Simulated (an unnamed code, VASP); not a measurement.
## Two plane-wave programs on Na

```
Na
1.0
     5.62794    3.24929    2.02624
    -5.62794    3.24929    2.02624
     0.00000   -6.49858    2.02624
Na
6
Direct
  0.43692 0.24937 0.06348
  0.06348 0.43692 0.24937
  0.24937 0.06348 0.43692
  0.56308 0.75063 0.93652
  0.93652 0.56308 0.75063
  0.75063 0.93652 0.56308
```

Alike in both runs: functional PBE; k mesh 6 × 6 × 6; occupations gaussian, width 0.1 eV; no spin polarisation.

The unnamed code relaxed the structure, and its values are those at the end. VASP's run is a single point on that final structure, the one shown.

|  | VASP | unnamed code |
| --- | --- | --- |
| version | VASP 6.6.1 | unnamed code |
| potentials or method | VASP PAW PBE potentials, release 64 (Na_pv) | scalar-relativistic, plane waves, PAW |
| plane-wave cutoff (eV) | 520 | 420 |
| valence electrons in the cell | 42 | 54 |

VASP gave:

```
gap on the k mesh at the Fermi level (eV) : none
pressure (GPa)                            : 0.1
rms of the force components (eV/Å)        : 0.003
```

Q: Which values does the unnamed code return?

A: gap on the k mesh at the Fermi level (eV): none; pressure (GPa): 0.1; rms of the force components (eV/Å): 0.004.

A gap of «none» marks a metal or a gap that the smearing closes. VASP's potentials hold 42 valence electrons a cell and the unnamed code's 54, so a difference there can come from the potentials and not from the codes.
